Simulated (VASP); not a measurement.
# SiO2 (P4_32_12) in VASP: further runs

SiO2 is run at these levels: LDA; tasks: single point.

Program: VASP 6.6.1. These are calculated values, not measurements. Logs are shortened: lines on timing, memory, paths and dates and some standing lists are left out, and cuts for length are marked.

## (1) The cell of the first run

Symmetry: P4_32_12, No. 96, tetragonal system. Conventional cell: a = 5.097 Å, b = 5.097 Å, c = 7.085 Å, α = 90.00°, β = 90.00°, γ = 90.00°. Within 2.1 Å of Si (site symmetry 2) lie 4 O at 1.61 Å. O (site symmetry 1) has 2 Si at 1.61 Å within 2.1 Å.

## (2) Single point, LDA (equal strain along all axes, cell held: +3.0 %, then relaxed in part)

INCAR

```
PREC     = Accurate       # precision mode
ENCUT    = 520            # plane-wave cutoff, eV
EDIFF    = 1E-6           # SCF threshold, eV
ISMEAR   = 0              # smearing method
SIGMA    = 0.02           # smearing width, eV
LREAL    = False          # projectors in reciprocal space
LASPH    = True           # aspherical terms in the spheres
NELM     = 80             # most SCF steps
ALGO     = Normal         # electronic algorithm
ISIF     = 2              # what is computed and relaxed
LWAVE    = False          # write WAVECAR
LCHARG   = True           # write CHGCAR
LELF     = True           # ELF
LVHAR    = True         
NBANDS   = 44             # bands
```

KPOINTS

```
regular mesh
0
Gamma
  6 6 4
```

POSCAR

```
SiO2
1.0
    5.0967960995      0.0000000000      0.0000000000
    0.0000000000      5.0967960995      0.0000000000
    0.0000000000      0.0000000000      7.0846498112
Si O
4 8
Direct
    0.2125907635      0.2125907635      0.0000000000
    0.2874092365      0.7125907635      0.7500000000
    0.7125907635      0.2874092365      0.2500000000
    0.7874092365      0.7874092365      0.5000000000
    0.5791229817      0.7434798572      0.6671580350
    0.4208770183      0.2565201428      0.1671580350
    0.7434798572      0.5791229817      0.3328419650
    0.2434798572      0.9208770183      0.9171580350
    0.2565201428      0.4208770183      0.8328419650
    0.0791229817      0.7565201428      0.5828419650
    0.9208770183      0.2434798572      0.0828419650
    0.7565201428      0.0791229817      0.4171580350
```

Potentials or basis: VASP PAW LDA potentials, release 64 (Si, O).

Launch:

```
$ cat potpaw_LDA.64/Si/POTCAR potpaw_LDA.64/O/POTCAR > POTCAR
$ mpirun -np 1 vasp_std > vasp.out
```

OUTCAR:

```text
PREC = Accurate
   ENCUT = 520
   EDIFF = 1E-6
   ISMEAR = 0
   LREAL = False
   LASPH = True
   NELM = 80
   ISIF = 2

 ion  position               nearest neighbor table
   1  0.213  0.213  0.000-   6 1.61   9 1.61   8 1.61  11 1.61   2 3.13   3 3.13   2 3.13   3 3.13

   2  0.287  0.713  0.750-   8 1.61  10 1.61   9 1.61   5 1.61   1 3.13   4 3.13   1 3.13   4 3.13

   3  0.713  0.287  0.250-  11 1.61  12 1.61   6 1.61   7 1.61   1 3.13   4 3.13   4 3.13   1 3.13

   4  0.787  0.787  0.500-   5 1.61   7 1.61  10 1.61  12 1.61   2 3.13   3 3.13   3 3.13   2 3.13

   5  0.579  0.743  0.667-   4 1.61   2 1.61
   6  0.421  0.257  0.167-   1 1.61   3 1.61
   7  0.743  0.579  0.333-   4 1.61   3 1.61
   8  0.243  0.921  0.917-   2 1.61   1 1.61
   9  0.257  0.421  0.833-   1 1.61   2 1.61
  10  0.079  0.757  0.583-   2 1.61   4 1.61
  11  0.921  0.243  0.083-   3 1.61   1 1.61
  12  0.757  0.079  0.417-   3 1.61   4 1.61

  LATTYP: Found a simple tetragonal cell.
 ALAT       =     5.0967960995
 C/A-ratio  =     1.3900202545

  Lattice vectors:

 A1 = (   5.0967960995,   0.0000000000,   0.0000000000)
 A2 = (   0.0000000000,   5.0967960995,   0.0000000000)
 A3 = (   0.0000000000,   0.0000000000,   7.0846498112)

Analysis of symmetry for initial positions (statically):
=====================================================================
 Subroutine PRICEL returns:
 Original cell was already a primitive cell.

 Routine SETGRP: Setting up the symmetry group for a
 simple tetragonal supercell.

 Subroutine GETGRP returns: Found  8 space group operations
 (whereof  2 operations were pure point group operations)
 out of a pool of 16 trial point group operations.

The static configuration has the point symmetry C_2 .
 The point group associated with its full space group is D_4 .

Analysis of symmetry for dynamics (positions and initial velocities):
=====================================================================
 Subroutine PRICEL returns:
 Original cell was already a primitive cell.

 Routine SETGRP: Setting up the symmetry group for a
 simple tetragonal supercell.

 Subroutine GETGRP returns: Found  8 space group operations
 (whereof  2 operations were pure point group operations)
 out of a pool of 16 trial point group operations.

The dynamic configuration has the point symmetry C_2 .
 The point group associated with its full space group is D_4 .

[... 128 lines left out ...]
   PSTRESS=    0.0 pullay stress
   NELECT =      64.0000    total number of electrons
   NUPDOWN=      -1.0000    fix difference up-down
   EMIN   =  10.00;   EMAX   =-10.00  energy-range for DOS
   EFERMI =   0.00;   METHOD = LEGACY
   ISMEAR =     0;   SIGMA  =   0.02  broadening in eV -4-tet -1-fermi 0-gaus
   EFERMI_NEDOS =   21; number of points for ismear=-14 and -15
   IALGO  =     38    algorithm
   IMIX   =      4    mixing-type and parameters
     AMIX     =   0.40;   BMIX     =  1.00
     AMIX_MAG =   1.60;   BMIX_MAG =  1.00
  volume/ion in A,a.u.               =      15.34       103.50
  Fermi-wavevector in a.u.,A,eV,Ry     =   1.151235  2.175518 18.032362  1.325341
  Thomas-Fermi vector in A             =   2.287894
   LORBIT       =      0    0 simple, 1 ext, 2 COOP (PROOUT), +10 PAW based schemes
   GGA     = CA    functional components
   LHFCALC =     F    Hartree Fock is set to
   AEXX    =    0.0000 exact exchange contribution
   IVDW    =     0    specifies the selected vdW correction
   LEPSILON=     F    determine dielectric tensor
   LRPA    =     F    only Hartree local field effects (RPA)
 non-spin polarized calculation
 Gauss-broadening in eV      SIGMA  =   0.02
  energy-cutoff  :      520.00
  volume of cell :      184.04
 maximum number of plane-waves:      4992
 NGX is ok and might be reduce to    40

 number of electron      63.9999984 magnetization

 Free energy of the ion-electron system (eV)
  ---------------------------------------------------
  ext. energy  EPLUGINS =         0.00000000
  ---------------------------------------------------
  free energy    TOTEN  =      -103.72566208 eV

  energy without entropy =     -103.72566208  energy(sigma->0) =     -103.72566208

 E-fermi :  -0.4090     XC(G=0):  -8.5766

 val. band max:       -0.5426062560   @ k =   0.0000   0.0000   0.0000
 cond. band min:       4.8538939205   @ k =   0.0000   0.0000   0.0000
 fundamental gap:      5.3965001765
 Fermi energy:        -0.4089539845

 k-point     1 :       0.0000    0.0000    0.0000
  band No.  band energies     occupation
      1     -19.7880      2.00000
      2     -18.8740      2.00000
      3     -18.8740      2.00000
      4     -17.6523      2.00000
      5     -17.6480      2.00000
      6     -17.6402      2.00000
[... 1117 lines left out ...]
     43      10.6604      0.00000
     44      10.6649      0.00000

 [... further k-points ...]

------------------------ aborting loop because EDIFF is reached ----------------------------------------

  FORCE on cell =-STRESS in cart. coord.  units (eV):
  Direction    XX          YY          ZZ          XY          YZ          ZX
  --------------------------------------------------------------------------------------
  -------------------------------------------------------------------------------------
  Total       -0.5898303     -0.5898303     -0.0389381      0.0000000      0.0000000      0.0000000
  in kB       -5.1348146     -5.1348146     -0.3389789      0.0000000      0.0000000      0.0000000
  external PRESSURE =      -3.5362027 kB  Pullay stress =       0.0000000 kB

 VOLUME and BASIS-vectors are now :
 -----------------------------------------------------------------------------
  energy-cutoff  :      520.00
  volume of cell :      184.04
      direct lattice vectors                 reciprocal lattice vectors
     5.096796099  0.000000000  0.000000000     0.196201688  0.000000000  0.000000000
     0.000000000  5.096796099  0.000000000     0.000000000  0.196201688  0.000000000
     0.000000000  0.000000000  7.084649811     0.000000000  0.000000000  0.141150237

 POSITION                                       TOTAL-FORCE (eV/Angst)
 -----------------------------------------------------------------------------------
      1.08353      1.08353      0.00000        -0.017780     -0.017780     -0.000000
      1.46487      3.63193      5.31349         0.017780     -0.017780     -0.000000
      3.63193      1.46487      1.77116        -0.017780      0.017780     -0.000000
      4.01326      4.01326      3.54232         0.017780      0.017780     -0.000000
      2.95167      3.78937      4.72658         0.018181      0.000473      0.004803
      2.14512      1.30743      1.18426        -0.018181     -0.000473      0.004803
      3.78937      2.95167      2.35807         0.000473      0.018181     -0.004803
      1.24097      4.69352      6.49774         0.000473     -0.018181      0.004803
      1.30743      2.14512      5.90039        -0.000473     -0.018181     -0.004803
      0.40327      3.85583      4.12923         0.018181     -0.000473     -0.004803
      4.69352      1.24097      0.58691        -0.018181      0.000473     -0.004803
      3.85583      0.40327      2.95542        -0.000473      0.018181      0.004803
 -----------------------------------------------------------------------------------
    total drift:                               -0.000000      0.000000     -0.000000

  FREE ENERGIE OF THE ION-ELECTRON SYSTEM (eV)
  ---------------------------------------------------
  free  energy   TOTEN  =      -103.7256620808 eV

  energy  without entropy=     -103.7256620808  energy(sigma->0) =     -103.72566208
```

OSZICAR:

```text
N       E                     dE             d eps       ncg     rms          rms(c)
DAV:   1     0.402018680764E+03    0.40202E+03   -0.32468E+04  2648   0.131E+03
DAV:   2    -0.848866542224E+02   -0.48691E+03   -0.47141E+03  3388   0.311E+02
DAV:   3    -0.117247552846E+03   -0.32361E+02   -0.32210E+02  3240   0.850E+01
DAV:   4    -0.117682324604E+03   -0.43477E+00   -0.43399E+00  3272   0.109E+01
DAV:   5    -0.117690419923E+03   -0.80953E-02   -0.80903E-02  3212   0.145E+00    0.305E+01
DAV:   6    -0.104112491227E+03    0.13578E+02   -0.53094E+01  3076   0.330E+01    0.150E+01
DAV:   7    -0.103872689882E+03    0.23980E+00   -0.14430E+00  3112   0.500E+00    0.522E+00
DAV:   8    -0.103745720756E+03    0.12697E+00   -0.77952E-02  3268   0.163E+00    0.202E+00
DAV:   9    -0.103723697700E+03    0.22023E-01   -0.33637E-02  3320   0.107E+00    0.323E-01
DAV:  10    -0.103725659137E+03   -0.19614E-02   -0.41440E-03  3000   0.299E-01    0.123E-01
DAV:  11    -0.103725650018E+03    0.91194E-05   -0.13696E-03  3136   0.189E-01    0.226E-02
DAV:  12    -0.103725657204E+03   -0.71862E-05   -0.34072E-05  3168   0.301E-02    0.165E-02
DAV:  13    -0.103725661828E+03   -0.46236E-05   -0.14676E-05  2928   0.167E-02    0.510E-03
DAV:  14    -0.103725662081E+03   -0.25293E-06   -0.39670E-07  2324   0.321E-03
   1 F= -.10372566E+03 E0= -.10372566E+03  d E =-.315983E-23
```

Run time: 2.4 min. Hardware: 1 thread of Intel Xeon Platinum 8488C (Sapphire Rapids), shared host; peak memory 0.32 GiB.

Results:

| Item | Value |
| --- | --- |
| Free energy | -103.7257 eV |
| Pressure | -0.4 GPa |
| Largest force | 0.025 eV/Å |
| Band gap on the k mesh | 5.40 eV |

Forces in eV/Å, atoms in the order of the input:
```
Si  -0.018 -0.018  0.000
Si   0.018 -0.018  0.000
Si  -0.018  0.018  0.000
Si   0.018  0.018  0.000
O    0.018  0.000  0.005
O   -0.018  0.000  0.005
O    0.000  0.018 -0.005
O    0.000 -0.018  0.005
O    0.000 -0.018 -0.005
O    0.018  0.000 -0.005
O   -0.018  0.000 -0.005
O    0.000  0.018  0.005
```

Levels at points of the mesh, in eV from the valence-band top:
```
           k point  band 30  band 31  band 32  band 33  band 34  band 35
(0.00, 0.00, 0.00)    -0.19    -0.19     0.00     5.40     8.46     8.46
(0.50, 0.00, 0.00)    -0.69    -0.43    -0.43     7.35     7.35     8.88
(0.50, 0.50, 0.00)    -0.63    -0.61    -0.61     8.33     8.33     8.45
(0.00, 0.00, 0.50)    -0.49    -0.44    -0.44     6.55     6.55     9.05
(0.50, 0.00, 0.50)    -0.98    -0.13    -0.13     7.74     7.74     8.32
(0.50, 0.50, 0.50)    -0.72    -0.72    -0.72     8.82     8.82     8.82
```

Caveat: the cell differs from its parent crystal (equal strain along all axes, cell held: +3.0 %, then relaxed in part).

## (3) Single point, LDA

This run uses another cell than the first one, of 13.52 Å³/atom.

INCAR

```
PREC = Accurate ; ENCUT = 520
EDIFF = 1E-7 ; ISMEAR = 0
SIGMA = 0.02 ; LREAL = False
LASPH = True ; NELM = 60
ALGO = Normal ; ISIF = 2
LWAVE = False ; LCHARG = False
NBANDS = 44
```

KPOINTS

```
Automatic mesh
0
Gamma
  6 6 4
```

POSCAR

```
SiO2
1.0
    4.8741205417      0.0000000000      0.0000000000
    0.0000000000      4.8741205417      0.0000000000
    0.0000000000      0.0000000000      6.8267552000
Si O
4 8
Direct
    0.1900032494      0.1900032494      0.0000000000
    0.3099967506      0.6900032494      0.7500000000
    0.6900032494      0.3099967506      0.2500000000
    0.8099967506      0.8099967506      0.5000000000
    0.6250116229      0.7350850332      0.6878640091
    0.3749883771      0.2649149668      0.1878640091
    0.7350850332      0.6250116229      0.3121359909
    0.2350850332      0.8749883771      0.9378640091
    0.2649149668      0.3749883771      0.8121359909
    0.1250116229      0.7649149668      0.5621359909
    0.8749883771      0.2350850332      0.0621359909
    0.7649149668      0.1250116229      0.4378640091
```

Potentials or basis: VASP PAW LDA potentials, release 64 (Si, O).

Launch:

```
$ cat potpaw_LDA.64/Si/POTCAR potpaw_LDA.64/O/POTCAR > POTCAR
$ mpirun -np 1 vasp_std > vasp.out
```

OUTCAR:

```text
PREC = Accurate
   ENCUT = 520
   EDIFF = 1E-7
   ISMEAR = 0
   LREAL = False
   LASPH = True
   NELM = 60
   ISIF = 2

 ion  position               nearest neighbor table
   1  0.190  0.190  0.000-   8 1.61  11 1.61   9 1.61   6 1.61   2 3.03   3 3.03   2 3.03   3 3.03

   2  0.310  0.690  0.750-   5 1.61   9 1.61   8 1.61  10 1.61   1 3.03   4 3.03   1 3.03   4 3.03

   3  0.690  0.310  0.250-   6 1.61   7 1.61  11 1.61  12 1.61   1 3.03   4 3.03   4 3.03   1 3.03

   4  0.810  0.810  0.500-  10 1.61  12 1.61   5 1.61   7 1.61   2 3.03   3 3.03   3 3.03   2 3.03

[... 1362 lines left out ...]
 VOLUME and BASIS-vectors are now :
 -----------------------------------------------------------------------------
  energy-cutoff  :      520.00
  volume of cell :      162.18
      direct lattice vectors                 reciprocal lattice vectors
     4.874120542  0.000000000  0.000000000     0.205165217  0.000000000  0.000000000
     0.000000000  4.874120542  0.000000000     0.000000000  0.205165217  0.000000000
     0.000000000  0.000000000  6.826755200     0.000000000  0.000000000  0.146482475

 POSITION                                       TOTAL-FORCE (eV/Angst)
 -----------------------------------------------------------------------------------
      0.92610      0.92610      0.00000        -0.020881     -0.020881     -0.000000
      1.51096      3.36316      5.12007         0.020881     -0.020881     -0.000000
      3.36316      1.51096      1.70669        -0.020881      0.020881     -0.000000
      3.94802      3.94802      3.41338         0.020881      0.020881     -0.000000
      3.04638      3.58289      4.69588         0.021795     -0.003539      0.022417
      1.82774      1.29123      1.28250        -0.021795      0.003539      0.022417
      3.58289      3.04638      2.13088        -0.003539      0.021795     -0.022417
      1.14583      4.26480      6.40257        -0.003539     -0.021795      0.022417
      1.29123      1.82774      5.54425         0.003539     -0.021795     -0.022417
      0.60932      3.72829      3.83756         0.021795      0.003539     -0.022417
      4.26480      1.14583      0.42419        -0.021795     -0.003539     -0.022417
      3.72829      0.60932      2.98919         0.003539      0.021795      0.022417
 -----------------------------------------------------------------------------------
    total drift:                                0.000000     -0.000000      0.000000

  FREE ENERGIE OF THE ION-ELECTRON SYSTEM (eV)
  ---------------------------------------------------
  free  energy   TOTEN  =      -103.7244492260 eV

  energy  without entropy=     -103.7244492260  energy(sigma->0) =     -103.72444923
```

stdout:

```text
POSCAR found type information on POSCAR SiO
 POSCAR found :  2 types and      12 ions
 scaLAPACK will be used
 LDA part: xc-table for (Slater(with rela. corr.)+CA(PZ))
 , standard interpolation
 POSCAR, INCAR and KPOINTS ok, starting setup
 FFT: planning ... GRIDC
 FFT: planning ... GRID_SOFT
 FFT: planning ... GRID
 WAVECAR not read
 entering main loop
```

Run time: 94 s. Hardware: 1 thread of Intel Xeon 6975P-C (Granite Rapids), shared host; peak memory 0.29 GiB.

What came out:

| Quantity | Value |
| --- | --- |
| Free energy | -103.7244 eV |
| Pressure | 1.1 GPa |
| Largest force | 0.031 eV/Å |
| Band gap on the k mesh | 5.63 eV |

Forces in eV/Å, atoms in the order of the input:
```
Si  -0.021 -0.021  0.000
Si   0.021 -0.021  0.000
Si  -0.021  0.021  0.000
Si   0.021  0.021  0.000
O    0.022 -0.004  0.022
O   -0.022  0.004  0.022
O   -0.004  0.022 -0.022
O   -0.004 -0.022  0.022
O    0.004 -0.022 -0.022
O    0.022  0.004 -0.022
O   -0.022 -0.004 -0.022
O    0.004  0.022  0.022
```

Stress tensor (GPa, compression positive):
```
1.36 0.00 0.00
0.00 1.36 0.00
0.00 0.00 0.59
```

A k mesh can miss the band edges.

## (4) Single point, LDA (biaxial strain in the a-b plane: -1.5 %)

INCAR

```
SYSTEM = SiO2
ALGO = Normal
EDIFF = 1E-6
ENCUT = 520
ISIF = 2
ISMEAR = 0
LASPH = .TRUE.
LCHARG = .FALSE.
LREAL = .FALSE.
LWAVE = .FALSE.
NBANDS = 44
NELM = 60
PREC = Accurate
SIGMA = 0.02
```

KPOINTS

```
k-points
0
G
  6 6 4
  0 0 0
```

POSCAR

```
SiO2
1.0
    4.8741205417      0.0000000000      0.0000000000
    0.0000000000      4.8741205417      0.0000000000
    0.0000000000      0.0000000000      6.9402054946
Si O
4 8
Direct
    0.1961473708      0.1961473708      0.0000000000
    0.3038526292      0.6961473708      0.7500000000
    0.6961473708      0.3038526292      0.2500000000
    0.8038526292      0.8038526292      0.5000000000
    0.6122954819      0.7375222713      0.6828354137
    0.3877045181      0.2624777287      0.1828354137
    0.7375222713      0.6122954819      0.3171645863
    0.2375222713      0.8877045181      0.9328354137
    0.2624777287      0.3877045181      0.8171645863
    0.1122954819      0.7624777287      0.5671645863
    0.8877045181      0.2375222713      0.0671645863
    0.7624777287      0.1122954819      0.4328354137
```

Launch:

```
$ cat potpaw_LDA.64/Si/POTCAR potpaw_LDA.64/O/POTCAR > POTCAR
$ mpirun -np 1 vasp_std > vasp.out
```

Wall time 87 s (1 thread of Intel Xeon 6975P-C (Granite Rapids), shared host); peak memory 0.29 GiB.

The run converged. Its results:

* Free energy: -103.6467 eV
* Pressure: 4.5 GPa
* Largest force: 0.682 eV/Å
* Band gap on the k mesh: 5.66 eV

Forces on the atoms (eV/Å):
```
Si   0.381  0.381  0.000
Si  -0.381  0.381  0.000
Si   0.381 -0.381  0.000
Si  -0.381 -0.381  0.000
O    0.650  0.084 -0.189
O   -0.650 -0.084 -0.189
O    0.084  0.650  0.189
O    0.084 -0.650 -0.189
O   -0.084 -0.650  0.189
O    0.650 -0.084  0.189
O   -0.650  0.084  0.189
O   -0.084  0.650 -0.189
```

Stress tensor (GPa, compression positive):
```
6.10 0.00 0.00
0.00 6.10 0.00
0.00 0.00 1.40
```

Levels at points of the mesh, in eV from the valence-band top:
```
           k point  band 29  band 30  band 31  band 32  band 33  band 34  band 35  band 36
(0.00, 0.00, 0.00)    -0.67    -0.31    -0.31     0.00     5.66     8.73     8.73     9.20
(0.50, 0.00, 0.00)    -0.69    -0.69    -0.48    -0.48     7.75     7.75     9.14     9.14
(0.50, 0.50, 0.00)    -0.62    -0.62    -0.56    -0.56     8.65     8.65     8.85     8.85
(0.00, 0.00, 0.50)    -0.57    -0.57    -0.37    -0.37     6.93     6.93     9.30     9.30
(0.50, 0.00, 0.50)    -0.97    -0.97    -0.19    -0.19     8.17     8.17     8.87     8.87
(0.50, 0.50, 0.50)    -0.64    -0.64    -0.64    -0.64     9.19     9.19     9.19     9.19
```

Caveat: the cell differs from its parent crystal (biaxial strain in the a-b plane: -1.5 %); the cell stands under pressure. A k mesh can miss the band edges.

## (5) The runs side by side

```tsv
cell	gap on the mesh (eV)	pressure (GPa)	largest force (eV/Å)
a = 5.097, b = 5.097, c = 7.085 Å, 12 atoms, atomic positions A	5.40	-0.4	0.03
a = 4.874, b = 4.874, c = 6.827 Å, 12 atoms, atomic positions B	5.63	1.1	0.03
a = 4.874, b = 4.874, c = 6.940 Å, 12 atoms, atomic positions C	5.66	4.5	0.68
```

Alike in all rows: task single point; level LDA; potentials or basis VASP PAW LDA potentials, release 64 (Si, O); no spin polarisation; k mesh 6 × 6 × 4; cutoff (eV) 520; smearing gaussian 0.02 eV.

Caveats: the cell stands under pressure (at least some runs).

Absolute energies hang on the potentials; compare differences alone.
